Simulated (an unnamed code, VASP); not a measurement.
**BN in VASP and in the unnamed code**

File INCAR:

```
PREC = Accurate
ENCUT = 520
EDIFF = 1E-7
ISMEAR = 1
SIGMA = 0.05
LREAL = False
LASPH = True
NELM = 100
ALGO = Normal
ISIF = 2
LWAVE = False
LCHARG = False
GGA = PE
IVDW = 12
NBANDS = 16
```

KPOINTS

```
Automatic mesh
0
Gamma
  12 12 4
```

Contents of POSCAR:

```
BN
1.0
    2.3890773168      0.0000000000      0.0000000000
   -1.1945386584      2.1703573356      0.0000000000
    0.0000000000      0.0000000000      6.5923998870
B N
2 2
Direct
   -0.1037260910      0.0000000000      0.5000000000
    0.4372392715      0.6666666667      0.0000000000
    0.1034051985      0.0000000000      0.0000000000
    0.5631226698      0.3333333333      0.5000000000
```

Input for the unnamed code:

```yaml
crystal:
  lattice:
    - [2.3890773168, 0.0, 0.0]
    - [-1.1945386584, 2.1703573356, 0.0]
    - [0.0, 0.0, 6.592399887]
  atoms:
    - { symbol: B, position: [-0.103726091, 0.0, 0.5] }
    - { symbol: B, position: [0.4372392715, 0.6666666667, 0.0] }
    - { symbol: "N", position: [0.1034051985, 0.0, 0.0] }
    - { symbol: "N", position: [0.5631226698, 0.3333333333, 0.5] }
basis:
  ecutwfc: 520.0
kpoints:
  mp_grid: { grid: [12, 12, 4] }
hamiltonian:
  xc: pbe
  dispersion: d3bj
scf:
  occupations: { method: methfessel_paxton, width: 0.05 }
output:
  forces: true
  stress: true
  eigenvalues: true
```

Change from the starting cell: mode 4 frozen in at -0.260 Å, normal strain along x -0.0467.

Alike in both runs: task single point; functional PBE; dispersion D3(BJ); k mesh 12 × 12 × 4; occupations methfessel-paxton of order 1, width 0.05 eV; no spin polarisation.

|  | VASP | unnamed code |
| --- | --- | --- |
| version | VASP 6.6.1 | unnamed code |
| potentials or method | VASP PAW PBE potentials, release 64 (B, N) | scalar-relativistic, plane waves, PAW |
| plane-wave cutoff (eV) | 520 | 520 |
| valence electrons in the cell | 16 | 16 |

|  | VASP | unnamed code | unnamed code less VASP |
| --- | --- | --- | --- |
| gap on the k mesh at the Fermi level (eV) | 3.84 | 3.85 | +0.009 |
| least direct gap on the mesh (eV) | 4.19 | 4.19 | +0.008 |
| pressure (GPa) | 19.9 | 19.8 | -0.05 |
| traceless stress, the component that is largest in VASP (GPa) | 30.17 | 30.00 | -0.170 |
| rms of the force components (eV/Å) | 0.464 | 0.464 | -0.0001 |

Atom by atom the forces differ by 0.000 eV/Å (rms over components).

Cost of the runs:

- unnamed code: 11 s of wall time on 1 thread of an Arm Neoverse V1, started by `dft run input.yaml --threads 1 --pin off --max-ram 2048MiB --backend cpu --events-out ev --progress --plain --runs-dir out`.

Each run was timed once on a host shared with other jobs, which can slow it. A time includes anything else that the run computed. The unnamed code was a development build.
